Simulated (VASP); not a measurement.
# Cu (I4/mmm) in VASP: further runs

Cu is run at these levels: r2SCAN; tasks: single point.

Everything below comes from runs of VASP 6.6.1. Logs are shortened: lines on timing, memory, paths and dates and some standing lists are left out, and cuts for length are marked.

## 1. The cell of the first run

The structure is tetragonal, space group I4/mmm (No. 139). The conventional cell has a = 2.886 Å, b = 2.886 Å, c = 2.752 Å, α = 90.00°, β = 90.00°, γ = 90.00°. Cu (site symmetry 4/mmm) has 14 Cu at 2.46 to 2.89 Å within 3.2 Å.

## 2. Single point, r2SCAN

Contents of POSCAR:

```
Cu
1.0
   -1.4427933200      1.4427933200      1.3760814500
    1.4427933200     -1.4427933200      1.3760814500
    1.4427933200      1.4427933200     -1.3760814500
Cu
1
Direct
    0.0000000000      0.0000000000      0.0000000000
```

Contents of INCAR.step1:

```
PREC = Accurate ; ENCUT = 520
ISMEAR = 1 ; SIGMA = 0.1
LREAL = False ; LASPH = True
NELM = 60 ; NBANDS = 12
GGA = PE ; ALGO = Normal
EDIFF = 1E-4 ; LWAVE = True
LCHARG = False
```

Contents of INCAR.step2:

```
PREC = Accurate ; ENCUT = 520
EDIFF = 1E-6 ; ISMEAR = 1
SIGMA = 0.1 ; LREAL = False
LASPH = True ; NELM = 60
ALGO = Normal ; ISIF = 2
LWAVE = False ; LCHARG = False
METAGGA = R2SCAN ; LMIXTAU = True
NBANDS = 12 ; ISTART = 1
```

Contents of KPOINTS:

```
regular mesh
0
Gamma
  20 20 20
```

Potentials or basis: VASP PAW PBE potentials, release 64 (Cu).

The run is started by

```
cat potpaw_PBE.64/Cu/POTCAR > POTCAR
cp INCAR.step1 INCAR
mpirun -np 1 vasp_std > vasp.out
cp INCAR.step2 INCAR
mpirun -np 1 vasp_std > vasp.out
```

OUTCAR:

```text
PREC = Accurate
   ENCUT = 520
   EDIFF = 1E-6
   ISMEAR = 1
   LREAL = False
   LASPH = True
   NELM = 60
   ISIF = 2
   METAGGA = R2SCAN
   ISTART = 1

 ion  position               nearest neighbor table
   1  0.000  0.000  0.000-

  LATTYP: Found a body centered tetragonal cell.
 ALAT       =     2.8855866400
 C/A-ratio  =     0.9537620052

  Lattice vectors:

 A1 = (  -1.4427933200,   1.4427933200,   1.3760814500)
 A2 = (   1.4427933200,  -1.4427933200,   1.3760814500)
 A3 = (   1.4427933200,   1.4427933200,  -1.3760814500)

Analysis of symmetry for initial positions (statically):
=====================================================================
 Subroutine PRICEL returns:
 Original cell was already a primitive cell.

 Routine SETGRP: Setting up the symmetry group for a
 body centered tetragonal supercell.

 Subroutine GETGRP returns: Found 16 space group operations
 (whereof 16 operations were pure point group operations)
 out of a pool of 16 trial point group operations.

The static configuration has the point symmetry D_4h.

Analysis of symmetry for dynamics (positions and initial velocities):
=====================================================================
 Subroutine PRICEL returns:
 Original cell was already a primitive cell.

 Routine SETGRP: Setting up the symmetry group for a
 body centered tetragonal supercell.

 Subroutine GETGRP returns: Found 16 space group operations
 (whereof 16 operations were pure point group operations)
 out of a pool of 16 trial point group operations.

The dynamic configuration has the point symmetry D_4h.

 Subroutine INISYM returns: Found 16 space group operations
 (whereof 16 operations are pure point group operations),
 and found     1 'primitive' translations

----------------------------------------------------------------------------------------

                                     Primitive cell

  volume of cell :      11.4581

  direct lattice vectors                    reciprocal lattice vectors
    -1.442793320  1.442793320  1.376081450     0.000000000  0.346549983  0.363350585
     1.442793320 -1.442793320  1.376081450     0.346549983  0.000000000  0.363350585
     1.442793320  1.442793320 -1.376081450     0.346549983  0.346549983  0.000000000

  length of vectors
     2.461078074  2.461078074  2.461078074     0.502116060  0.502116060  0.490095685

  position of ions in fractional coordinates (direct lattice)
     0.000000000  0.000000000  0.000000000

  ion indices of the primitive-cell ions
   primitive index   ion index
                 1           1

----------------------------------------------------------------------------------------

 KPOINTS: regular mesh

Automatic generation of k-mesh.
 Grid dimensions read from file:
 generate k-points for:   20   20   20

 Generating k-lattice:

  Cartesian coordinates                     Fractional coordinates (reciprocal lattice)
     0.000000000  0.017327499  0.018167529     0.050000000 -0.000000000  0.000000000
     0.017327499  0.000000000  0.018167529    -0.000000000  0.050000000  0.000000000
     0.017327499  0.017327499  0.000000000     0.000000000  0.000000000  0.050000000

  Length of vectors
     0.025105803  0.025105803  0.024504784

  Shift w.r.t. Gamma in fractional coordinates (k-lattice)
     0.000000000  0.000000000  0.000000000

 Subroutine IBZKPT returns following result:
 ===========================================

 Found    641 irreducible k-points:

 Following reciprocal coordinates:
            Coordinates               Weight
  0.000000  0.000000  0.000000      1.000000
  0.050000 -0.000000  0.000000      8.000000
  0.100000 -0.000000  0.000000      8.000000
  0.150000 -0.000000  0.000000      8.000000
  0.200000 -0.000000  0.000000      8.000000
  0.250000 -0.000000  0.000000      8.000000
[... 16 lines left out ...]
 -0.400000  0.050000 -0.000000     16.000000
 -0.350000  0.050000  0.000000     16.000000
 [... further k-points ...]
   k-points           NKPTS =    641   k-points in BZ     NKDIM =    641   number of bands    NBANDS=     12
   number of dos      NEDOS =    301   number of ions     NIONS =      1
   total plane-waves  NPLWV =   5832
   dimension x,y,z NGX =    18 NGY =   18 NGZ =   18
   dimension x,y,z NGXF=    36 NGYF=   36 NGZF=   36
   ions per type =               1
   NGX,Y,Z   is equivalent  to a cutoff of  12.16, 12.16, 12.16 a.u.
   NGXF,Y,Z  is equivalent  to a cutoff of  24.32, 24.32, 24.32 a.u.
 SYSTEM =  unknown system
   PREC   = accura    normal or accurate (medium, high low for compatibility)
   ISTART =      1    job   : 0-new  1-cont  2-samecut
   ICHARG =      0    charge: 1-file 2-atom 10-const
   ISPIN  =      1    spin polarized calculation?
   LNONCOLLINEAR =      F non collinear calculations
   LSORBIT =      F    spin-orbit coupling
   LASPH  =      T    aspherical Exc in radial PAW
   ENCUT  =  520.0 eV  38.22 Ry    6.18 a.u.   4.58  4.58  4.58*2*pi/ulx,y,z
   NELM   =     60;   NELMIN=  2; NELMDL=  0     # of ELM steps
   EDIFF  = 0.1E-05   stopping-criterion for ELM
   LREAL  =      F    real-space projection
   EDIFFG = 0.1E-04   stopping-criterion for IOM
   NSW    =      0    number of steps for IOM
   IBRION =     -1    ionic relax: 0-MD 1-quasi-New 2-CG
   NFREE  =      0    steps in history (QN), initial steepest desc. (CG)
   ISIF   =      2    stress and relaxation
   ISYM   =      2    0-nonsym 1-usesym 2-fastsym
   POTIM  = 0.5000    time-step for ionic-motion
   TEBEG  =    0.0;   TEEND  =   0.0 temperature during run
   PSTRESS=    0.0 pullay stress
   NELECT =      11.0000    total number of electrons
   NUPDOWN=      -1.0000    fix difference up-down
   EMIN   =  10.00;   EMAX   =-10.00  energy-range for DOS
   EFERMI =   0.00;   METHOD = LEGACY
   ISMEAR =     1;   SIGMA  =   0.10  broadening in eV -4-tet -1-fermi 0-gaus
   EFERMI_NEDOS =   21; number of points for ismear=-14 and -15
   IALGO  =     38    algorithm
   IMIX   =      4    mixing-type and parameters
     AMIX     =   0.40;   BMIX     =  1.00
     AMIX_MAG =   1.60;   BMIX_MAG =  1.00
  volume/ion in A,a.u.               =      11.46        77.32
  Fermi-wavevector in a.u.,A,eV,Ry     =   1.614984  3.051878 35.486359  2.608174
  Thomas-Fermi vector in A             =   2.709805
   LORBIT       =      0    0 simple, 1 ext, 2 COOP (PROOUT), +10 PAW based schemes
   METAGGA = R2SCAN    functional components
   LHFCALC =     F    Hartree Fock is set to
   AEXX    =    0.0000 exact exchange contribution
   IVDW    =     0    specifies the selected vdW correction
   LEPSILON=     F    determine dielectric tensor
   LRPA    =     F    only Hartree local field effects (RPA)
 non-spin polarized calculation
 Methfessel and Paxton  Order N= 1 SIGMA  =   0.10
  energy-cutoff  :      520.00
  volume of cell :       11.46
 maximum number of plane-waves:       327
   NGX =  9   NGY =  9   NGZ =  9

 number of electron      10.9999998 magnetization

 Free energy of the ion-electron system (eV)
  ---------------------------------------------------
  ext. energy  EPLUGINS =         0.00000000
  ---------------------------------------------------
  free energy    TOTEN  =       -10.78830538 eV

  energy without entropy =      -10.78793683  energy(sigma->0) =      -10.78818253

 E-fermi :   7.7712     XC(G=0): -13.9542

 val. band max:        7.7666312895   @ k =   0.5000   0.3000   0.0500
 cond. band min:       7.7748864938   @ k =   0.2000   0.1500   0.1500
 fundamental gap:      0.0082552044
 Fermi energy:         7.7712297024

 k-point     1 :       0.0000    0.0000    0.0000
  band No.  band energies     occupation
      1      -2.1315      2.00000
      2       4.3360      2.00000
      3       4.5295      2.00000
      4       4.5297      2.00000
      5       5.4000      2.00000
      6       5.6037      2.00000
      7      33.6236      0.00000
      8      33.6237      0.00000
      9      34.9405      0.00000
     10      37.9199      0.00000
     11      38.0969      0.00000
     12      38.0970      0.00000

 k-point     2 :       0.0500   -0.0000    0.0000
  band No.  band energies     occupation
      1      -2.0273      2.00000
      2       4.3436      2.00000
      3       4.5269      2.00000
      4       4.5409      2.00000
      5       5.4001      2.00000
      6       5.5884      2.00000
      7      32.9823      0.00000
      8      33.3421      0.00000
      9      34.1375      0.00000
     10      36.5844      0.00000
     11      36.9155      0.00000
     12      37.3614      0.00000

 k-point     3 :       0.1000   -0.0000    0.0000
  band No.  band energies     occupation
      1      -1.7174      2.00000
      2       4.3241      2.00000
      3       4.5149      2.00000
      4       4.6168      2.00000
      5       5.3993      2.00000
      6       5.5527      2.00000
      7      30.8889      0.00000
      8      32.6926      0.00000
      9      32.7479      0.00000
     10      34.8473      0.00000
     11      35.9029      0.00000
     12      37.0879      0.00000
[... 286 lines left out ...]
 k-point    23 :      -0.4000    0.0500   -0.0000
  band No.  band energies     occupation
      1       2.1089      2.00000
      2       3.7404      2.00000
      3       5.0239      2.00000
      4       5.4854      2.00000
      5       5.6856      2.00000
      6       6.1914      2.00000
      7      16.3822      0.00000
      8      25.5437      0.00000
      9      26.9843      0.00000
     10      30.9520      0.00000
     11      34.1376      0.00000
     12      42.9447      0.00000

 k-point    24 :      -0.3500    0.0500    0.0000
  band No.  band energies     occupation
      1       1.5513      2.00000
      2       3.8396      2.00000
      3       4.5603      2.00000
      4       5.4515      2.00000
      5       5.5938      2.00000
      6       5.8436      2.00000
      7      18.7424      0.00000
      8      26.1669      0.00000
      9      27.8314      0.00000
     10      31.2871      0.00000
     11      34.4062      0.00000
     12      41.4171      0.00000

 [... further k-points ...]

------------------------ aborting loop because EDIFF is reached ----------------------------------------

  FORCE on cell =-STRESS in cart. coord.  units (eV):
  Direction    XX          YY          ZZ          XY          YZ          ZX
  --------------------------------------------------------------------------------------
  -------------------------------------------------------------------------------------
  Total        0.0791878      0.0791878      0.0464642      0.0000000      0.0000000      0.0000000
  in kB       11.0727799     11.0727799      6.4970579      0.0000000      0.0000000      0.0000000
  external PRESSURE =       9.5475392 kB  Pullay stress =       0.0000000 kB

 VOLUME and BASIS-vectors are now :
 -----------------------------------------------------------------------------
  energy-cutoff  :      520.00
  volume of cell :       11.46
      direct lattice vectors                 reciprocal lattice vectors
    -1.442793320  1.442793320  1.376081450     0.000000000  0.346549983  0.363350585
     1.442793320 -1.442793320  1.376081450     0.346549983  0.000000000  0.363350585
     1.442793320  1.442793320 -1.376081450     0.346549983  0.346549983  0.000000000

 POSITION                                       TOTAL-FORCE (eV/Angst)
 -----------------------------------------------------------------------------------
      0.00000      0.00000      0.00000        -0.000000      0.000000      0.000000
 -----------------------------------------------------------------------------------
    total drift:                                0.000000      0.000000      0.000000

  FREE ENERGIE OF THE ION-ELECTRON SYSTEM (eV)
  ---------------------------------------------------
  free  energy   TOTEN  =       -10.7883053847 eV

  energy  without entropy=      -10.7879368327  energy(sigma->0) =      -10.78818253
```

Wall time 2.9 min (1 thread of Intel Xeon Platinum 8488C (Sapphire Rapids), shared host); peak memory 0.19 GiB.

What came out:

```
Free energy            : -10.7883 eV
Pressure               : 1.0 GPa
Band gap on the k mesh : zero (an odd number of electrons rules out a gap without spin polarisation)
```

Caveat: the PAW data sets were made with another functional, which shifts forces and pressure a little.

## 3. Single point, r2SCAN

POSCAR is that of step 2.

Contents of INCAR.step1:

```
PREC     = Accurate       # precision mode
ENCUT    = 520            # plane-wave cutoff, eV
ISMEAR   = -5             # smearing method
SIGMA    = 0.1            # smearing width, eV
LREAL    = F              # projectors in reciprocal space
LASPH    = T              # aspherical terms in the spheres
NELM     = 100            # most SCF steps
NBANDS   = 12             # bands
GGA      = PE             # functional
ALGO     = Normal         # electronic algorithm
EDIFF    = 1E-4           # SCF threshold, eV
LWAVE    = T              # write WAVECAR
LCHARG   = F              # write CHGCAR
```

Contents of INCAR.step2:

```
PREC     = Accurate       # precision mode
ENCUT    = 520            # plane-wave cutoff, eV
EDIFF    = 1E-6           # SCF threshold, eV
ISMEAR   = -5             # smearing method
SIGMA    = 0.1            # smearing width, eV
LREAL    = F              # projectors in reciprocal space
LASPH    = T              # aspherical terms in the spheres
NELM     = 100            # most SCF steps
ALGO     = Normal         # electronic algorithm
ISIF     = 2              # what is computed and relaxed
LWAVE    = F              # write WAVECAR
LCHARG   = T              # write CHGCAR
METAGGA  = R2SCAN         # meta-GGA
LMIXTAU  = T            
LELF     = T              # ELF
LVHAR    = T            
NBANDS   = 12             # bands
ISTART   = 1
```

KPOINTS is that of step 2.

Potentials or basis: VASP PAW PBE potentials, release 64 (Cu).

The run is started by

```
cat potpaw_PBE.64/Cu/POTCAR > POTCAR
cp INCAR.step1 INCAR
mpirun -np 1 vasp_std > vasp.out
cp INCAR.step2 INCAR
mpirun -np 1 vasp_std > vasp.out
```

It took 3.6 min on 1 thread of Intel Xeon Platinum 8488C (Sapphire Rapids), shared host; peak memory 0.24 GiB.

Results (log left out):

- Free energy: -10.7914 eV
- Pressure: 0.9 GPa
- Band gap on the k mesh: zero (an odd number of electrons rules out a gap without spin polarisation)

Levels at points of the mesh, in eV from the Fermi level:
```tsv
k point	band 3	band 4	band 5	band 6	band 7	band 8	band 9	band 10
(0.00, 0.00, 0.00)	-3.26	-3.26	-2.39	-2.19	25.83	25.83	27.14	30.12
(0.50, 0.00, 0.00)	-2.30	-2.07	-1.48	-0.57	4.93	18.10	18.38	22.11
(0.50, 0.50, 0.00)	-2.45	-2.22	-1.51	-0.96	4.38	19.37	19.86	23.35
(0.50, 0.50, 0.50)	-1.68	-1.68	-1.63	8.16	8.16	10.09	13.69	14.41
```

Caveat: the PAW data sets were made with another functional, which shifts forces and pressure a little; tetrahedron occupations give inexact forces and stress in metals.
